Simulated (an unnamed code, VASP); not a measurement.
SbPt: VASP beside the unnamed code

```
Sb Pt
1.0
     4.17063    0.00000    0.00000
    -2.08531    3.61187    0.00000
     0.00000    0.00000    5.46895
Sb Pt
2 2
Direct
  0.33333 0.66667 0.25000
  0.66667 0.33333 0.75000
  0.00000 0.00000 0.00000
  0.00000 0.00000 0.50000
```

Alike in both runs: task single point; functional PBEsol; k mesh 12 × 12 × 8; occupations gaussian, width 0.005 eV; no spin polarisation; Hubbard terms Pt d U = 6.0 eV.

|  | VASP | unnamed code |
| --- | --- | --- |
| version | VASP 6.6.1 | unnamed code |
| potentials or method | VASP PAW PBE potentials, release 64 (Sb, Pt) | scalar-relativistic, plane waves, PAW |
| plane-wave cutoff (eV) | 500 | 420 |
| valence electrons in the cell | 30 | 66 |

```tsv
	VASP	unnamed code	unnamed code less VASP
gap on the k mesh at the Fermi level (eV)	none	none	-
pressure (GPa)	-6.9	0.9	+7.79
traceless stress, the component that is largest in VASP (GPa)	1.31	2.59	+1.278
```

VASP's potentials were made for PBE, not for PBEsol. The programs project onto different local orbitals, so the same U acts differently, and such runs can settle in different states. A gap of «none» marks a metal or a gap that the smearing closes. VASP's potentials hold 30 valence electrons a cell and the unnamed code's 66, so a difference there can come from the potentials and not from the codes. The unnamed code's warnings: filled band counts differ across k points.

Neither program's run includes spin-orbit coupling.

Cost of the runs:

|  | VASP | unnamed code |
| --- | --- | --- |
| wall time | not given | 17 s |
| run on | 1 core | 1 thread |
| processor | Intel Xeon Platinum 8259CL (Skylake/Cascade Lake) | Intel Xeon Platinum 8488C (Sapphire Rapids) |
| launch command | `mpirun -np 1 vasp_std > vasp.out` | `dft run input.yaml --threads 1 --pin off --max-ram 2560MiB --backend cpu --events-out ev --progress --plain --runs-dir out` |

Each run was timed once on a shared host, so it is rough. A time includes anything else that the run computed. The unnamed code was a development build.
